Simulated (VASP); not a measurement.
A run of VASP 6.6.1 is set up as follows.

File INCAR:

```
  PREC = Accurate
  ENCUT = 500
  EDIFF = 1E-6
  ISMEAR = 0
  SIGMA = 0.1
  LREAL = False
  LASPH = True
  NELM = 200
  ALGO = Normal
  ISIF = 2
  LWAVE = False
  LCHARG = False
  GGA = PE
  NBANDS = 26
  GGA_COMPAT = False
  LMAXMIX = 6
```

KPOINTS

```
Automatic mesh
0
Gamma
  4 4 4
```

Contents of POSCAR:

```
Cs2NdSe
1.0
    5.1206298192      0.0000000000      0.0000000000
    0.0000000000      5.1206298192      0.0000000000
    0.0000000000      0.0000000000      6.6985156704
Cs Nd Se
2 1 1
Direct
    0.0000000000      0.0000000000      0.2578939744
    0.0000000000      0.0000000000      0.7421060256
    0.5000000000      0.5000000000      0.0000000000
    0.5000000000      0.5000000000      0.5000000000
```

Potentials or basis: VASP PAW PBE potentials, release 64 (Cs_sv, Nd_3, Se), 4f in core.

Launch:

```console
$ cat potpaw_PBE.64/Cs_sv/POTCAR potpaw_PBE.64/Nd_3/POTCAR potpaw_PBE.64/Se/POTCAR > POTCAR
$ mpirun -np 1 vasp_std > vasp.out
```

Problem. Predict the pressure.

Solution. -0.1 GPa.

Problem. What does it give for the largest force?

Solution. 0.008 eV/Å.

Problem. What does it give for the band gap on the k mesh?

Solution. Zero (an odd number of electrons rules out a gap without spin polarisation).

Stress tensor (GPa, compression positive):
```
-0.12  0.00  0.00
 0.00 -0.12  0.00
 0.00  0.00  0.01
```

Caveat: spin-orbit coupling is left out, which moves the levels of the heavy elements; the 4f electrons are frozen in the core, so they carry no moment and show no levels; the run has no spin polarisation. With open d or f shells a metallic result of PBE can be an artefact of self-interaction; +U or a hybrid may open a gap.

Timing: the PBE single point behind this (4 atoms in its input) took 72 s on one MPI rank of Intel Xeon Platinum 8259CL (Skylake/Cascade Lake). The host was shared with other jobs, which can slow a run.
